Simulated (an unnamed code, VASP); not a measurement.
N in VASP and in the unnamed code

```
CELL_PARAMETERS angstrom
14.00000 0.00000 0.00000
0.00000 14.40000 0.00000
0.00000 0.00000 14.80000
ATOMIC_POSITIONS crystal
N 0.50000 0.50000 0.50000
```

Alike in both runs: task single point; functional PBE; k mesh 1 × 1 × 1; occupations fermi-dirac, width 0.01 eV; collinear spin.

|  | VASP | unnamed code |
| --- | --- | --- |
| version | VASP 6.6.1 | unnamed code |
| potentials or method | VASP PAW PBE potentials, release 64 (N) | plane waves (420 eV) with PAW, scalar-relativistic |
| plane-wave cutoff (eV) | 520 | 420 |
| valence electrons in the cell | 5 | 5 |

VASP gave:

| Property | Result |
| --- | --- |
| gap on the k mesh at the Fermi level (eV) | 4.17 |
| net moment per atom (μB) | 3.00 |
| size of the moment on the site where the two differ most (μB) | 1.95 |

What did the unnamed code give for the same quantities?

gap on the k mesh at the Fermi level (eV): 4.17; net moment per atom (μB): 3.00; size of the moment on the site where the two differ most (μB): 3.00.

Site moments also hang on the region over which each program counts them. The unnamed code's warnings: stability check not made.

Run times:

- unnamed code: 7.8 s of wall time on 4 threads of an Arm Neoverse V2, started by `dft run input.yaml --threads 4 --pin off --max-ram 8192MiB --backend cpu --events-out ev --progress --plain --runs-dir out`.

Each time is that of a single run on a shared host, so it is rough. A run may also have computed things that aren't shown. The unnamed code was a development build.
